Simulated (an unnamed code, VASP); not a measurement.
ZrH2: VASP beside the unnamed code

The input INCAR:

```
SYSTEM = ZrH2
PREC = Accurate ; ENCUT = 520
EDIFF = 1E-6 ; ISMEAR = 1
SIGMA = 0.1 ; LREAL = .False.
LASPH = .True. ; NELM = 80
ALGO = Normal ; ISIF = 2
LWAVE = .False. ; LCHARG = .True.
GGA = PS ; LELF = .True.
LVHAR = .True. ; NBANDS = 14
```

KPOINTS

```
regular mesh
0
Gamma
  7 7 7
  0 0 0
```

The input POSCAR:

```
ZrH2
1.0
   -0.0091000000      2.3863200000      2.4276100000
    2.3379500000      0.0316300000      2.3868800000
    2.3822100000      2.3898500000     -0.0126300000
Zr H
1 2
Direct
    0.0100763903      0.9978970800      0.9863677981
    0.7571800000      0.7451600000      0.7542700000
    0.2512000000      0.2591500000      0.2347700000
```

Input for the unnamed code:

```yaml
crystal:
  lattice:
    - [-0.0091, 2.38632, 2.42761]
    - [2.33795, 0.03163, 2.38688]
    - [2.38221, 2.38985, -0.01263]
  atoms:
    - { symbol: Zr, position: [0.010076390349535298, 0.9978970800012195, 0.9863677980796529] }
    - { symbol: H, position: [0.75718, 0.74516, 0.75427] }
    - { symbol: H, position: [0.2512, 0.25915, 0.23477] }
basis:
  ecutwfc: 540.0
  xc_grid: 2
kpoints:
  mp_grid:
    grid: [7, 7, 7]
hamiltonian:
  xc: pbesol
scf:
  convergence:
    dr2_threshold: 1.0e-09
  occupations:
    method: cold
    width: 0.1
output:
  forces: true
  stress: true
```

Alike in both runs: task single point; functional PBEsol; k mesh 7 × 7 × 7; no spin polarisation.

|  | VASP | unnamed code |
| --- | --- | --- |
| version | VASP 6.6.1 | unnamed code |
| potentials or method | VASP PAW PBE potentials, release 64 (Zr_sv, H), cutoff 520 eV | plane waves, PAW |
| occupations | methfessel-paxton of order 1, width 0.1 eV | cold, width 0.1 eV |
| valence electrons in the cell | 14 | 14 |

The unnamed code gave:

```
pressure (GPa)                                                : -0.1
traceless stress, the component that is largest in VASP (GPa) : 1.96
rms of the force components (eV/Å)                            : 0.173
```

Task: What did VASP give for the same quantities?

Result: Pressure (GPa): 0.0; traceless stress, the component that is largest in VASP (GPa): 1.99; rms of the force components (eV/Å): 0.174.

VASP's potentials were made for PBE, not for PBEsol. Atom by atom the forces differ by 0.002 eV/Å (rms over components). The unnamed code's warnings: stress scf threshold loose.
